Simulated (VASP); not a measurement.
# Cu (Fm-3m) in VASP: single point with PBE

Aim: the single point of Cu with PBE.

Program: VASP 6.6.1. These are calculated values, not measurements. Logs are shortened: lines on timing, memory, paths and dates and some standing lists are left out, and cuts for length are marked.

## Step 1: The cell of the first run

The structure is cubic, space group Fm-3m (No. 225). Conventional cell: a = 3.628 Å, b = 3.628 Å, c = 3.628 Å, α = 90.00°, β = 90.00°, γ = 90.00°. Within 3.4 Å of Cu (site symmetry m-3m) lie 12 Cu at 2.57 Å.

## Step 2: Single point, PBE

File INCAR:

```
  ALGO = Normal
  EDIFF = 1E-6
  ENCUT = 600
  GGA = PE
  GGA_COMPAT = False
  ISIF = 2
  ISMEAR = -1
  LASPH = True
  LCHARG = True
  LELF = True
  LREAL = False
  LVHAR = True
  LWAVE = False
  NBANDS = 12
  NELM = 120
  PREC = Accurate
  SIGMA = 0.1
```

File KPOINTS:

```
k-points
0
Gamma
  24 24 24
```

File POSCAR:

```
Cu
1.0
    0.0000000000      1.8141229886      1.8141229886
    1.8141229886      0.0000000000      1.8141229886
    1.8141229886      1.8141229886      0.0000000000
Cu
1
Direct
    0.0000000000      0.0000000000      0.0000000000
```

Potentials or basis: VASP PAW PBE potentials, release 64 (Cu).

Run with:

```console
$ cat potpaw_PBE.64/Cu/POTCAR > POTCAR
$ mpirun -np 1 vasp_std > vasp.out
```

OUTCAR:

```text
EDIFF = 1E-6
   ENCUT = 600
   GGA = PE
   ISIF = 2
   ISMEAR = -1
   LASPH = True
   LREAL = False
   NELM = 120
   PREC = Accurate

 ion  position               nearest neighbor table
   1  0.000  0.000  0.000-

  LATTYP: Found a face centered cubic cell.
 ALAT       =     3.6282459772

  Lattice vectors:

 A1 = (   0.0000000000,   1.8141229886,   1.8141229886)
 A2 = (   1.8141229886,   0.0000000000,   1.8141229886)
 A3 = (   1.8141229886,   1.8141229886,   0.0000000000)

Analysis of symmetry for initial positions (statically):
=====================================================================
 Subroutine PRICEL returns:
 Original cell was already a primitive cell.

 Routine SETGRP: Setting up the symmetry group for a
 face centered cubic supercell.

 Subroutine GETGRP returns: Found 48 space group operations
 (whereof 48 operations were pure point group operations)
 out of a pool of 48 trial point group operations.

The static configuration has the point symmetry O_h .

Analysis of symmetry for dynamics (positions and initial velocities):
=====================================================================
 Subroutine PRICEL returns:
 Original cell was already a primitive cell.

 Routine SETGRP: Setting up the symmetry group for a
 face centered cubic supercell.

 Subroutine GETGRP returns: Found 48 space group operations
 (whereof 48 operations were pure point group operations)
 out of a pool of 48 trial point group operations.

The dynamic configuration has the point symmetry O_h .

 Subroutine INISYM returns: Found 48 space group operations
 (whereof 48 operations are pure point group operations),
 and found     1 'primitive' translations

----------------------------------------------------------------------------------------

                                     Primitive cell

  volume of cell :      11.9407

  direct lattice vectors                    reciprocal lattice vectors
     0.000000000  1.814122989  1.814122989    -0.275615271  0.275615271  0.275615271
     1.814122989  0.000000000  1.814122989     0.275615271 -0.275615271  0.275615271
     1.814122989  1.814122989  0.000000000     0.275615271  0.275615271 -0.275615271

  length of vectors
     2.565557334  2.565557334  2.565557334     0.477379654  0.477379654  0.477379654

  position of ions in fractional coordinates (direct lattice)
     0.000000000  0.000000000  0.000000000

  ion indices of the primitive-cell ions
   primitive index   ion index
                 1           1

----------------------------------------------------------------------------------------

 KPOINTS: k-points

Automatic generation of k-mesh.
 Grid dimensions read from file:
 generate k-points for:   24   24   24

 Generating k-lattice:

  Cartesian coordinates                     Fractional coordinates (reciprocal lattice)
    -0.011483970  0.011483970  0.011483970     0.041666667  0.000000000  0.000000000
     0.011483970 -0.011483970  0.011483970     0.000000000  0.041666667  0.000000000
     0.011483970  0.011483970 -0.011483970     0.000000000  0.000000000  0.041666667

  Length of vectors
     0.019890819  0.019890819  0.019890819

  Shift w.r.t. Gamma in fractional coordinates (k-lattice)
     0.000000000  0.000000000  0.000000000

 Subroutine IBZKPT returns following result:
 ===========================================

 Found    413 irreducible k-points:

 Following reciprocal coordinates:
            Coordinates               Weight
  0.000000  0.000000  0.000000      1.000000
  0.041667  0.000000  0.000000      8.000000
  0.083333  0.000000  0.000000      8.000000
  0.125000  0.000000  0.000000      8.000000
  0.166667  0.000000  0.000000      8.000000
  0.208333  0.000000  0.000000      8.000000
[... 16 lines left out ...]
  0.416667  0.041667  0.000000     24.000000
  0.458333  0.041667  0.000000     24.000000
 [... further k-points ...]
   k-points           NKPTS =    413   k-points in BZ     NKDIM =    413   number of bands    NBANDS=     12
   number of dos      NEDOS =    301   number of ions     NIONS =      1
   total plane-waves  NPLWV =   8000
   dimension x,y,z NGX =    20 NGY =   20 NGZ =   20
   dimension x,y,z NGXF=    40 NGYF=   40 NGZF=   40
   ions per type =               1
   NGX,Y,Z   is equivalent  to a cutoff of  12.96, 12.96, 12.96 a.u.
   NGXF,Y,Z  is equivalent  to a cutoff of  25.92, 25.92, 25.92 a.u.
 SYSTEM =  unknown system
   PREC   = accura    normal or accurate (medium, high low for compatibility)
   ISTART =      0    job   : 0-new  1-cont  2-samecut
   ICHARG =      2    charge: 1-file 2-atom 10-const
   ISPIN  =      1    spin polarized calculation?
   LNONCOLLINEAR =      F non collinear calculations
   LSORBIT =      F    spin-orbit coupling
   LASPH  =      T    aspherical Exc in radial PAW
   ENCUT  =  600.0 eV  44.10 Ry    6.64 a.u.   5.12  5.12  5.12*2*pi/ulx,y,z
   NELM   =    120;   NELMIN=  2; NELMDL= -5     # of ELM steps
   EDIFF  = 0.1E-05   stopping-criterion for ELM
   LREAL  =      F    real-space projection
   EDIFFG = 0.1E-04   stopping-criterion for IOM
   NSW    =      0    number of steps for IOM
   IBRION =     -1    ionic relax: 0-MD 1-quasi-New 2-CG
   NFREE  =      0    steps in history (QN), initial steepest desc. (CG)
   ISIF   =      2    stress and relaxation
   ISYM   =      2    0-nonsym 1-usesym 2-fastsym
   POTIM  = 0.5000    time-step for ionic-motion
   TEBEG  =    0.0;   TEEND  =   0.0 temperature during run
   PSTRESS=    0.0 pullay stress
   NELECT =      11.0000    total number of electrons
   NUPDOWN=      -1.0000    fix difference up-down
   EMIN   =  10.00;   EMAX   =-10.00  energy-range for DOS
   EFERMI =   0.00;   METHOD = LEGACY
   ISMEAR =    -1;   SIGMA  =   0.10  broadening in eV -4-tet -1-fermi 0-gaus
   EFERMI_NEDOS =   21; number of points for ismear=-14 and -15
   IALGO  =     38    algorithm
   IMIX   =      4    mixing-type and parameters
     AMIX     =   0.40;   BMIX     =  1.00
     AMIX_MAG =   1.60;   BMIX_MAG =  1.00
  volume/ion in A,a.u.               =      11.94        80.58
  Fermi-wavevector in a.u.,A,eV,Ry     =   1.592926  3.010194 34.523614  2.537414
  Thomas-Fermi vector in A             =   2.691236
   LORBIT       =      0    0 simple, 1 ext, 2 COOP (PROOUT), +10 PAW based schemes
   GGA     = PE    functional components
   LHFCALC =     F    Hartree Fock is set to
   AEXX    =    0.0000 exact exchange contribution
   IVDW    =     0    specifies the selected vdW correction
   LEPSILON=     F    determine dielectric tensor
   LRPA    =     F    only Hartree local field effects (RPA)
 non-spin polarized calculation
  energy-cutoff  :      600.00
  volume of cell :       11.94
 maximum number of plane-waves:       415
   NGX = 11   NGY = 11   NGZ = 11

 number of electron      10.9999998 magnetization

 Free energy of the ion-electron system (eV)
  ---------------------------------------------------
  ext. energy  EPLUGINS =         0.00000000
  ---------------------------------------------------
  free energy    TOTEN  =        -3.73309565 eV

  energy without entropy =       -3.72392192  energy(sigma->0) =       -3.72850878

 E-fermi :   7.4668     XC(G=0): -12.6625

 val. band max:        7.4560778491   @ k =   0.5000   0.1667   0.0417
 cond. band min:       7.5026230726   @ k =   0.5000   0.2500   0.0833
 fundamental gap:      0.0465452235
 Fermi energy:         7.4668094158

 k-point     1 :       0.0000    0.0000    0.0000
  band No.  band energies     occupation
      1      -1.8178      2.00000
      2       4.4551      2.00000
      3       4.4551      2.00000
      4       4.4551      2.00000
      5       5.2630      2.00000
      6       5.2630      2.00000
      7      29.9562      0.00000
      8      32.5155      0.00000
      9      32.5155      0.00000
     10      32.5155      0.00000
     11      34.9986      0.00000
     12      34.9986      0.00000

 k-point     2 :       0.0417    0.0000    0.0000
  band No.  band energies     occupation
      1      -1.7549      2.00000
      2       4.4418      2.00000
      3       4.4671      2.00000
      4       4.4671      2.00000
      5       5.2582      2.00000
      6       5.2582      2.00000
      7      29.6351      0.00000
      8      31.5277      0.00000
      9      32.2935      0.00000
     10      32.2935      0.00000
     11      35.3111      0.00000
     12      35.3111      0.00000

 k-point     3 :       0.0833    0.0000    0.0000
  band No.  band energies     occupation
      1      -1.5675      2.00000
      2       4.4038      2.00000
      3       4.5005      2.00000
      4       4.5005      2.00000
      5       5.2461      2.00000
      6       5.2461      2.00000
      7      28.2053      0.00000
      8      30.7892      0.00000
      9      31.8235      0.00000
     10      31.8235      0.00000
     11      36.0405      0.00000
     12      36.0405      0.00000
[... 286 lines left out ...]
 k-point    23 :       0.4167    0.0417    0.0000
  band No.  band energies     occupation
      1       2.2328      2.00000
      2       4.4419      2.00000
      3       4.4888      2.00000
      4       5.0713      2.00000
      5       5.7607      2.00000
      6       5.9185      2.00000
      7      13.2829      0.00000
      8      28.3011      0.00000
      9      28.4022      0.00000
     10      29.5756      0.00000
     11      33.0905      0.00000
     12      33.9487      0.00000

 k-point    24 :       0.4583    0.0417    0.0000
  band No.  band energies     occupation
      1       2.4023      2.00000
      2       4.4135      2.00000
      3       4.4593      2.00000
      4       5.4287      2.00000
      5       5.8099      2.00000
      6       6.3403      1.99997
      7      11.9784      0.00000
      8      28.1183      0.00000
      9      28.5451      0.00000
     10      29.1505      0.00000
     11      33.0668      0.00000
     12      33.4035      0.00000

 [... further k-points ...]
[... 5 lines left out ...]
  --------------------------------------------------------------------------------------
  -------------------------------------------------------------------------------------
  Total        0.0593699      0.0593699      0.0593699      0.0000000      0.0000000      0.0000000
  in kB        7.9661204      7.9661204      7.9661204      0.0000000      0.0000000      0.0000000
  external PRESSURE =       7.9661204 kB  Pullay stress =       0.0000000 kB

 VOLUME and BASIS-vectors are now :
 -----------------------------------------------------------------------------
  energy-cutoff  :      600.00
  volume of cell :       11.94
      direct lattice vectors                 reciprocal lattice vectors
     0.000000000  1.814122989  1.814122989    -0.275615271  0.275615271  0.275615271
     1.814122989  0.000000000  1.814122989     0.275615271 -0.275615271  0.275615271
     1.814122989  1.814122989  0.000000000     0.275615271  0.275615271 -0.275615271

 POSITION                                       TOTAL-FORCE (eV/Angst)
 -----------------------------------------------------------------------------------
      0.00000      0.00000      0.00000         0.000000      0.000000      0.000000
 -----------------------------------------------------------------------------------
    total drift:                                0.000000      0.000000      0.000000

  FREE ENERGIE OF THE ION-ELECTRON SYSTEM (eV)
  ---------------------------------------------------
  free  energy   TOTEN  =        -3.7330956524 eV

  energy  without entropy=       -3.7239219158  energy(sigma->0) =       -3.72850878
```

Run time: 46 s. Hardware: 1 thread of Intel Xeon 8481C, shared host; peak memory 0.18 GiB.

What came out:

```
Free energy            : -3.7331 eV
Pressure               : 0.8 GPa
Band gap on the k mesh : zero (an odd number of electrons rules out a gap without spin polarisation)
```

Levels at points of the mesh, in eV from the Fermi level:
```tsv
k point	band 4	band 5	band 6	band 7	band 8	band 9
(0.00, 0.00, 0.00)	-3.01	-2.20	-2.20	22.49	25.05	25.05
(0.50, 0.00, 0.00)	-1.65	-1.65	-0.99	3.68	20.99	21.88
(0.50, 0.50, 0.00)	-1.50	-1.50	1.49	7.02	12.98	12.98
```

The gap in the log of VASP goes by the Fermi energy; the results here count the filled bands.